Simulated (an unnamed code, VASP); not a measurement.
Two plane-wave programs on ScAl2

The input INCAR:

```
SYSTEM = ScAl2
ALGO = Fast
EDIFF = 1E-6
ENCUT = 520
GGA = PE
ISIF = 2
ISMEAR = 0
LASPH = .TRUE.
LCHARG = .FALSE.
LREAL = .FALSE.
LWAVE = .FALSE.
NBANDS = 26
NELM = 100
PREC = Accurate
SIGMA = 0.1
```

The input KPOINTS:

```
k-points
0
G
  4 4 4
  0 0 0
```

The input POSCAR:

```
ScAl2
1.0
   -2.9916256800      2.9916256800      2.4879155600
    2.9916256800     -2.9916256800      2.4879155600
    2.9916256800      2.9916256800     -2.4879155600
Sc Al
2 4
Direct
    0.0000000000      0.0000000000      0.0000000000
    0.5000000000      0.5000000000      0.0000000000
    0.3666999900      0.3666999900      0.3334000100
    0.6333000100      0.9667000200      0.0000000000
    0.0332999800      0.0332999800      0.6665999900
    0.9667000200      0.6333000100      0.0000000000
```

Input for the unnamed code:

```yaml
crystal:
  lattice:
    - [-2.99162568, 2.99162568, 2.48791556]
    - [2.99162568, -2.99162568, 2.48791556]
    - [2.99162568, 2.99162568, -2.48791556]
  atoms:
    - { symbol: Sc, position: [0.0, 0.0, 0.0] }
    - { symbol: Sc, position: [0.5, 0.5, 0.0] }
    - { symbol: Al, position: [0.36669999, 0.36669999, 0.33340001] }
    - { symbol: Al, position: [0.63330001, 0.96670002, 0.0] }
    - { symbol: Al, position: [0.03329998, 0.03329998, 0.66659999] }
    - { symbol: Al, position: [0.96670002, 0.63330001, 0.0] }
basis:
  ecutwfc: 420
kpoints:
  mp_grid: { grid: [4, 4, 4] }
hamiltonian:
  xc: pbe
scf:
  occupations: { method: gaussian, width: 0.1 }
  lower_state_search: "off"
output:
  forces: true
  stress: true
  eigenvalues: true
```

Change from the starting cell: species swapped into the Fe2B type (I-42m, No. 121).

Alike in both runs: task single point; functional PBE; k mesh 4 × 4 × 4; occupations gaussian, width 0.1 eV; no spin polarisation.

|  | VASP | unnamed code |
| --- | --- | --- |
| version | VASP 6.6.1 | unnamed code |
| potentials or method | VASP PAW PBE potentials, release 64 (Sc_sv, Al), cutoff 520 eV | scalar-relativistic, plane waves, PAW |
| valence electrons in the cell | 34 | 34 |

|  | VASP | unnamed code | unnamed code less VASP |
| --- | --- | --- | --- |
| gap on the k mesh at the Fermi level (eV) | none | none | - |
| rms of the force components (eV/Å) | 8.866 | 8.739 | -0.1275 |

Atom by atom the forces differ by 0.141 eV/Å (rms over components). A gap of «none» marks a metal or a gap that the smearing closes. With one functional, cell and mesh, what is left measures potentials, basis and numerics.

The k mesh is coarse, so the values compare programs but aren't converged.

How long it took:

- unnamed code: 1.6 s of wall time on 1 thread of an Intel Xeon 6975P-C (Granite Rapids), started by `dft run input.yaml --threads 1 --pin off --max-ram 2560MiB --backend cpu --events-out ev --progress --plain --runs-dir out`.

Each run was timed once on a host shared with other jobs, which can slow it. A time includes anything else that the run computed. The unnamed code was a development build. These times show the scale of the cost.
